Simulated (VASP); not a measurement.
# NbP in VASP: notebook

NbP is run at these levels: PBEsol; tasks: single point.

All numbers are computed with VASP 6.6.1; they aren't measurements. Logs are shortened: lines on timing, memory, paths and dates and some standing lists are left out, and cuts for length are marked.

### Step 1. The cell of the first run

The structure is tetragonal, space group I4_1md (No. 109). The conventional cell has a = 3.420 Å, b = 3.420 Å, c = 11.003 Å, α = 90.00°, β = 90.00°, γ = 90.00°. Within 3.5 Å of Nb (site symmetry 2mm) lie 6 P at 2.54 to 2.57 Å and 8 Nb at 3.24 to 3.42 Å. P (site symmetry 2mm) has 6 Nb at 2.54 to 2.57 Å and 8 P at 3.24 to 3.42 Å within 3.5 Å.

### Step 2. Single point, PBEsol (biaxial strain in the a-b plane: +3.0 %, then relaxed in part)

INCAR reads:

```
  ALGO = Normal
  EDIFF = 1E-7
  ENCUT = 520
  GGA = PS
  ISIF = 2
  ISMEAR = 0
  LASPH = True
  LCHARG = True
  LELF = True
  LREAL = False
  LVHAR = True
  LWAVE = False
  NBANDS = 46
  NELM = 100
  PREC = Accurate
  SIGMA = 0.1
```

KPOINTS reads:

```
k-points
0
Gamma
  10 10 4
```

POSCAR reads:

```
NbP
1.0
    3.4198575361      0.0000000000      0.0000000000
    0.0000000000      3.4198575361      0.0000000000
    0.0000000000      0.0000000000     11.0030957442
Nb P
4 4
Direct
    0.5000000000      0.5000000000      0.0013745989
    0.0000000000      0.5000000000      0.7513745989
    0.0000000000      0.0000000000      0.5013745989
    0.5000000000      0.0000000000      0.2513745989
    0.0000000000      0.0000000000      0.0812539761
    0.5000000000      0.0000000000      0.8312539761
    0.5000000000      0.5000000000      0.5812539761
    0.0000000000      0.5000000000      0.3312539761
```

Potentials or basis: VASP PAW PBE potentials, release 64 (Nb_sv, P).

On the command line:

```
> cat potpaw_PBE.64/Nb_sv/POTCAR potpaw_PBE.64/P/POTCAR > POTCAR
> mpirun -np 1 vasp_std > vasp.out
```

OUTCAR:

```text
EDIFF = 1E-7
   ENCUT = 520
   GGA = PS
   ISIF = 2
   ISMEAR = 0
   LASPH = True
   LREAL = False
   NELM = 100
   PREC = Accurate

 ion  position               nearest neighbor table
   1  0.500  0.500  0.001-   6 2.54   6 2.54   5 2.57   5 2.57   5 2.57   5 2.57
   2  0.000  0.500  0.751-   7 2.54   7 2.54   6 2.57   6 2.57   6 2.57   6 2.57
   3  0.000  0.000  0.501-   8 2.54   8 2.54   7 2.57   7 2.57   7 2.57   7 2.57
   4  0.500  0.000  0.251-   5 2.54   5 2.54   8 2.57   8 2.57   8 2.57   8 2.57
   5  0.000  0.000  0.081-   4 2.54   4 2.54   1 2.57   1 2.57   1 2.57   1 2.57
   6  0.500  0.000  0.831-   1 2.54   1 2.54   2 2.57   2 2.57   2 2.57   2 2.57
   7  0.500  0.500  0.581-   2 2.54   2 2.54   3 2.57   3 2.57   3 2.57   3 2.57
   8  0.000  0.500  0.331-   3 2.54   3 2.54   4 2.57   4 2.57   4 2.57   4 2.57

  LATTYP: Found a simple tetragonal cell.
 ALAT       =     3.4198575361
 C/A-ratio  =     3.2174134823

  Lattice vectors:

 A1 = (   3.4198575361,   0.0000000000,   0.0000000000)
 A2 = (   0.0000000000,   3.4198575361,   0.0000000000)
 A3 = (   0.0000000000,   0.0000000000,  11.0030957442)

Analysis of symmetry for initial positions (statically):
=====================================================================
 Subroutine PRICEL returns following result:

  LATTYP: Found a body centered tetragonal cell.
 ALAT       =     3.4198575361
 C/A-ratio  =     3.2174134823

  Lattice vectors:

 A1 = (  -1.7099287680,   1.7099287680,   5.5015478721)
 A2 = (   1.7099287681,  -1.7099287681,   5.5015478721)
 A3 = (   1.7099287680,   1.7099287681,  -5.5015478721)

   2 primitive cells build up your supercell.

 Routine SETGRP: Setting up the symmetry group for a
 simple tetragonal supercell.

 Subroutine GETGRP returns: Found  8 space group operations
 (whereof  4 operations were pure point group operations)
 out of a pool of 16 trial point group operations.

The static configuration has the point symmetry C_2v.
 The point group associated with its full space group is C_4v.

Analysis of symmetry for dynamics (positions and initial velocities):
=====================================================================
 Subroutine PRICEL returns following result:

  LATTYP: Found a body centered tetragonal cell.
 ALAT       =     3.4198575361
 C/A-ratio  =     3.2174134823

  Lattice vectors:

 A1 = (  -1.7099287680,   1.7099287680,   5.5015478721)
 A2 = (   1.7099287681,  -1.7099287681,   5.5015478721)
 A3 = (   1.7099287680,   1.7099287681,  -5.5015478721)

   2 primitive cells build up your supercell.

 Routine SETGRP: Setting up the symmetry group for a
 simple tetragonal supercell.

 Subroutine GETGRP returns: Found  8 space group operations
 (whereof  4 operations were pure point group operations)
 out of a pool of 16 trial point group operations.

The dynamic configuration has the point symmetry C_2v.
 The point group associated with its full space group is C_4v.

 Subroutine INISYM returns: Found  8 space group operations
 (whereof  4 operations are pure point group operations),
 and found     2 'primitive' translations

----------------------------------------------------------------------------------------

                                     Primitive cell

  volume of cell :      64.3429

  direct lattice vectors                    reciprocal lattice vectors
    -1.709928768  1.709928768  5.501547872     0.000000000  0.292409841  0.090883513
     1.709928768 -1.709928768  5.501547872     0.292409841  0.000000000  0.090883513
     1.709928768  1.709928768 -5.501547872     0.292409841  0.292409841 -0.000000000

  length of vectors
     6.009554207  6.009554207  6.009554207     0.306207982  0.306207982  0.413529964

  position of ions in fractional coordinates (direct lattice)
     0.501374599  0.501374599  0.000000000
     0.251374599  0.751374599  0.500000000
     0.081253976  0.081253976  1.000000000
     0.831253976  0.331253976  0.500000000

  ion indices of the primitive-cell ions
   primitive index   ion index
                 1           1
                 2           2
                 3           7
                 4           6

----------------------------------------------------------------------------------------

 KPOINTS: k-points

Automatic generation of k-mesh.
 Grid dimensions read from file:
 generate k-points for:   10   10    4

 Generating k-lattice:

  Cartesian coordinates                     Fractional coordinates (reciprocal lattice)
     0.029240984  0.000000000  0.000000000     0.100000000  0.000000000  0.000000000
     0.000000000  0.029240984  0.000000000     0.000000000  0.100000000  0.000000000
     0.000000000  0.000000000  0.022720878     0.000000000  0.000000000  0.250000000

  Length of vectors
     0.029240984  0.029240984  0.022720878

  Shift w.r.t. Gamma in fractional coordinates (k-lattice)
     0.000000000  0.000000000  0.000000000

 Subroutine IBZKPT returns following result:
 ===========================================

 Found     63 irreducible k-points:

 Following reciprocal coordinates:
            Coordinates               Weight
  0.000000  0.000000  0.000000      1.000000
  0.100000  0.000000  0.000000      4.000000
  0.200000  0.000000  0.000000      4.000000
  0.300000  0.000000  0.000000      4.000000
  0.400000  0.000000  0.000000      4.000000
  0.500000  0.000000  0.000000      2.000000
[... 16 lines left out ...]
  0.100000  0.000000  0.250000      8.000000
  0.200000  0.000000  0.250000      8.000000
 [... further k-points ...]
   k-points           NKPTS =     63   k-points in BZ     NKDIM =     63   number of bands    NBANDS=     46
   number of dos      NEDOS =    301   number of ions     NIONS =      8
   total plane-waves  NPLWV =  65856
   dimension x,y,z NGX =    28 NGY =   28 NGZ =   84
   dimension x,y,z NGXF=    56 NGYF=   56 NGZF=  168
   ions per type =               4   4
   NGX,Y,Z   is equivalent  to a cutoff of  13.61, 13.61, 12.69 a.u.
   NGXF,Y,Z  is equivalent  to a cutoff of  27.22, 27.22, 25.38 a.u.
 SYSTEM =  unknown system
   PREC   = accura    normal or accurate (medium, high low for compatibility)
   ISTART =      0    job   : 0-new  1-cont  2-samecut
   ICHARG =      2    charge: 1-file 2-atom 10-const
   ISPIN  =      1    spin polarized calculation?
   LNONCOLLINEAR =      F non collinear calculations
   LSORBIT =      F    spin-orbit coupling
   LASPH  =      T    aspherical Exc in radial PAW
   ENCUT  =  520.0 eV  38.22 Ry    6.18 a.u.   6.36  6.36 20.46*2*pi/ulx,y,z
   NELM   =    100;   NELMIN=  2; NELMDL= -5     # of ELM steps
   EDIFF  = 0.1E-06   stopping-criterion for ELM
   LREAL  =      F    real-space projection
   EDIFFG = 0.1E-05   stopping-criterion for IOM
   NSW    =      0    number of steps for IOM
   IBRION =     -1    ionic relax: 0-MD 1-quasi-New 2-CG
   NFREE  =      0    steps in history (QN), initial steepest desc. (CG)
   ISIF   =      2    stress and relaxation
   ISYM   =      2    0-nonsym 1-usesym 2-fastsym
   POTIM  = 0.5000    time-step for ionic-motion
   TEBEG  =    0.0;   TEEND  =   0.0 temperature during run
   PSTRESS=    0.0 pullay stress
   NELECT =      72.0000    total number of electrons
   NUPDOWN=      -1.0000    fix difference up-down
   EMIN   =  10.00;   EMAX   =-10.00  energy-range for DOS
   EFERMI =   0.00;   METHOD = LEGACY
   ISMEAR =     0;   SIGMA  =   0.10  broadening in eV -4-tet -1-fermi 0-gaus
   EFERMI_NEDOS =   21; number of points for ismear=-14 and -15
   IALGO  =     38    algorithm
   IMIX   =      4    mixing-type and parameters
     AMIX     =   0.40;   BMIX     =  1.00
     AMIX_MAG =   1.60;   BMIX_MAG =  1.00
  volume/ion in A,a.u.               =      16.09       108.55
  Fermi-wavevector in a.u.,A,eV,Ry     =   1.348990  2.549221 24.759524  1.819774
  Thomas-Fermi vector in A             =   2.476614
   LORBIT       =      0    0 simple, 1 ext, 2 COOP (PROOUT), +10 PAW based schemes
   GGA     = PS    functional components
   LHFCALC =     F    Hartree Fock is set to
   AEXX    =    0.0000 exact exchange contribution
   IVDW    =     0    specifies the selected vdW correction
   LEPSILON=     F    determine dielectric tensor
   LRPA    =     F    only Hartree local field effects (RPA)
 non-spin polarized calculation
 Gauss-broadening in eV      SIGMA  =   0.10
  energy-cutoff  :      520.00
  volume of cell :      128.69
 maximum number of plane-waves:      3504
 NGX is ok and might be reduce to    28

 number of electron      72.0000000 magnetization

 Free energy of the ion-electron system (eV)
  ---------------------------------------------------
  ext. energy  EPLUGINS =         0.00000000
  ---------------------------------------------------
  free energy    TOTEN  =       -75.40287407 eV

  energy without entropy =      -75.39553912  energy(sigma->0) =      -75.39920660

 E-fermi :  10.4802     XC(G=0): -12.1132

 val. band max:       10.4676368780   @ k =   0.2000   0.0000   0.0000
 cond. band min:      10.5301594626   @ k =   0.2000   0.0000   0.2500
 fundamental gap:      0.0625225847
 Fermi energy:        10.4801846415

 k-point     1 :       0.0000    0.0000    0.0000
  band No.  band energies     occupation
      1     -44.3353      2.00000
      2     -44.3100      2.00000
      3     -44.3100      2.00000
      4     -44.2846      2.00000
      5     -20.6264      2.00000
      6     -20.4808      2.00000
[... 38 lines left out ...]
     45      13.3752      0.00000
     46      14.2089      0.00000

 k-point     2 :       0.1000    0.0000    0.0000
  band No.  band energies     occupation
      1     -44.3334      2.00000
      2     -44.3093      2.00000
      3     -44.3081      2.00000
      4     -44.2839      2.00000
      5     -20.6209      2.00000
      6     -20.5117      2.00000
[... 38 lines left out ...]
     45      13.7007      0.00000
     46      13.7656      0.00000

 k-point     3 :       0.2000    0.0000    0.0000
  band No.  band energies     occupation
      1     -44.3282      2.00000
      2     -44.3077      2.00000
      3     -44.3031      2.00000
      4     -44.2825      2.00000
      5     -20.6152      2.00000
      6     -20.5789      2.00000
[... 1018 lines left out ...]
     45      13.6220      0.00000
     46      13.7914      0.00000

 k-point    24 :       0.2000    0.0000    0.2500
  band No.  band energies     occupation
      1     -44.3265      2.00000
      2     -44.3144      2.00000
      3     -44.2964      2.00000
      4     -44.2842      2.00000
      5     -20.6044      2.00000
      6     -20.5786      2.00000
[... 38 lines left out ...]
     45      13.6557      0.00000
     46      14.0886      0.00000

 [... further k-points ...]
[... 5 lines left out ...]
  --------------------------------------------------------------------------------------
  -------------------------------------------------------------------------------------
  Total       -8.9613299     -8.9613299     -0.1556730      0.0000000      0.0000000      0.0000000
  in kB     -111.5712056   -111.5712056     -1.9381749      0.0000000      0.0000000      0.0000000
  external PRESSURE =     -75.0268621 kB  Pullay stress =       0.0000000 kB

 VOLUME and BASIS-vectors are now :
 -----------------------------------------------------------------------------
  energy-cutoff  :      520.00
  volume of cell :      128.69
      direct lattice vectors                 reciprocal lattice vectors
     3.419857536  0.000000000  0.000000000     0.292409841  0.000000000  0.000000000
     0.000000000  3.419857536  0.000000000     0.000000000  0.292409841  0.000000000
     0.000000000  0.000000000 11.003095744     0.000000000  0.000000000  0.090883513

 POSITION                                       TOTAL-FORCE (eV/Angst)
 -----------------------------------------------------------------------------------
      1.70993      1.70993      0.01512        -0.000000     -0.000000     -0.002741
      0.00000      1.70993      8.26745         0.000000      0.000000     -0.002741
      0.00000      0.00000      5.51667        -0.000000     -0.000000     -0.002741
      1.70993      0.00000      2.76590        -0.000000      0.000000     -0.002741
      0.00000      0.00000      0.89405         0.000000      0.000000      0.002741
      1.70993      0.00000      9.14637         0.000000      0.000000      0.002741
      1.70993      1.70993      6.39559         0.000000      0.000000      0.002741
      0.00000      1.70993      3.64482         0.000000      0.000000      0.002741
 -----------------------------------------------------------------------------------
    total drift:                                0.000000      0.000000     -0.000017

  FREE ENERGIE OF THE ION-ELECTRON SYSTEM (eV)
  ---------------------------------------------------
  free  energy   TOTEN  =       -75.4028740737 eV

  energy  without entropy=      -75.3955391226  energy(sigma->0) =      -75.39920660
```

It took 4.3 min on 1 thread of Intel Xeon 6975P-C (Granite Rapids), shared host; peak memory 0.42 GiB.

What came out:

```yaml
Free_energy: -75.4029 eV
Pressure: -7.5 GPa
Band_gap_on_the_k_mesh: 0.01 eV
```

Forces on the atoms (eV/Å):
```
Nb   0.000  0.000 -0.003
Nb   0.000  0.000 -0.003
Nb   0.000  0.000 -0.003
Nb   0.000  0.000 -0.003
P    0.000  0.000  0.003
P    0.000  0.000  0.003
P    0.000  0.000  0.003
P    0.000  0.000  0.003
```

Levels at points of the mesh, in eV from the valence-band top:
| k point | band 32 | band 33 | band 34 | band 35 | band 36 | band 37 | band 38 | band 39 | band 40 | band 41 |
| --- | --- | --- | --- | --- | --- | --- | --- | --- | --- | --- |
| (0.00, 0.00, 0.00) | -1.42 | -1.42 | -1.31 | -0.78 | -0.78 | 0.54 | 0.98 | 0.98 | 1.51 | 2.48 |
| (0.50, 0.00, 0.00) | -1.81 | -1.27 | -1.27 | -0.17 | -0.17 | 0.29 | 0.29 | 1.62 | 1.62 | 2.29 |
| (0.50, 0.50, 0.00) | -2.58 | -0.54 | -0.54 | -0.54 | -0.54 | 2.69 | 2.69 | 2.69 | 2.69 | 3.04 |
| (0.00, 0.00, 0.50) | -1.69 | -1.07 | -1.07 | -1.07 | -1.07 | 0.66 | 0.66 | 1.34 | 1.34 | 2.71 |
| (0.50, 0.00, 0.50) | -1.64 | -1.27 | -1.27 | 0.00 | 0.00 | 0.20 | 0.20 | 1.34 | 1.34 | 2.32 |
| (0.50, 0.50, 0.50) | -2.60 | -0.54 | -0.54 | -0.54 | -0.54 | 2.70 | 2.70 | 2.70 | 2.70 | 3.04 |

Caveat: the cell differs from its parent crystal (biaxial strain in the a-b plane: +3.0 %, then relaxed in part); the stress differs along the axes, from -11 to -0 GPa; the smearing spreads over this small gap; the PAW data sets were made with another functional, which shifts forces and pressure a little.

### Step 3. Single point, PBEsol

This run uses another cell than the first one, of 15.56 Å³/atom.

INCAR reads:

```
SYSTEM = NbP
  PREC = Accurate
  ENCUT = 520
  EDIFF = 1E-6
  ISMEAR = 0
  SIGMA = 0.1
  LREAL = .FALSE.
  LASPH = .TRUE.
  NELM = 80
  ALGO = Normal
  ISIF = 2
  LWAVE = .FALSE.
  LCHARG = .FALSE.
  GGA = PS
  NBANDS = 46
```

KPOINTS reads:

```
Automatic mesh
0
G
  10 10 4
  0 0 0
```

POSCAR reads:

```
NbP
1.0
    3.3202500369      0.0000000000      0.0000000000
    0.0000000000      3.3202500369      0.0000000000
    0.0000000000      0.0000000000     11.2903878934
Nb P
4 4
Direct
    0.5000000000      0.5000000000      0.0001874488
    0.0000000000      0.5000000000      0.7501874488
    0.0000000000      0.0000000000      0.5001874488
    0.5000000000      0.0000000000      0.2501874488
    0.0000000000      0.0000000000      0.0824411262
    0.5000000000      0.0000000000      0.8324411262
    0.5000000000      0.5000000000      0.5824411262
    0.0000000000      0.5000000000      0.3324411262
```

Potentials or basis: VASP PAW PBE potentials, release 64 (Nb_sv, P).

On the command line:

```
> cat potpaw_PBE.64/Nb_sv/POTCAR potpaw_PBE.64/P/POTCAR > POTCAR
> mpirun -np 1 vasp_std > vasp.out
```

Run time: 13 min. Hardware: 1 thread of Intel Xeon 8259CL, shared host; peak memory 0.42 GiB.

Results (log left out):

- Free energy: -75.6670 eV
- Pressure: -0.2 GPa
- Largest force: 0.008 eV/Å
- Band gap on the k mesh: zero (bands 36 and 37 overlap by 0.14 eV)

Forces on the atoms (eV/Å):
```
Nb   0.000  0.000 -0.008
Nb   0.000  0.000 -0.008
Nb   0.000  0.000 -0.008
Nb   0.000  0.000 -0.008
P    0.000  0.000  0.008
P    0.000  0.000  0.008
P    0.000  0.000  0.008
P    0.000  0.000  0.008
```

Stress tensor (GPa, compression positive):
```
-0.24  0.00  0.00
 0.00 -0.24  0.00
 0.00  0.00 -0.10
```

Levels at points of the mesh, in eV from the Fermi level:
| k point | band 33 | band 34 | band 35 | band 36 | band 37 | band 38 | band 39 | band 40 |
| --- | --- | --- | --- | --- | --- | --- | --- | --- |
| (0.00, 0.00, 0.00) | -1.37 | -1.37 | -0.49 | -0.49 | 0.82 | 1.21 | 1.21 | 1.66 |
| (0.50, 0.00, 0.00) | -1.53 | -1.53 | -0.08 | -0.08 | 0.01 | 0.01 | 1.57 | 1.57 |
| (0.50, 0.50, 0.00) | -0.45 | -0.45 | -0.45 | -0.45 | 3.09 | 3.09 | 3.09 | 3.09 |
| (0.00, 0.00, 0.50) | -0.89 | -0.89 | -0.89 | -0.89 | 0.93 | 0.93 | 1.52 | 1.52 |
| (0.50, 0.00, 0.50) | -1.57 | -1.57 | -0.06 | -0.06 | 0.05 | 0.05 | 1.36 | 1.36 |
| (0.50, 0.50, 0.50) | -0.43 | -0.43 | -0.43 | -0.43 | 3.11 | 3.11 | 3.11 | 3.11 |

Caveat: the PAW data sets were made with another functional, which shifts forces and pressure a little.

(Part 1 of 2 ends here.)

The gap in the log of VASP goes by the Fermi energy; the results here count the filled bands.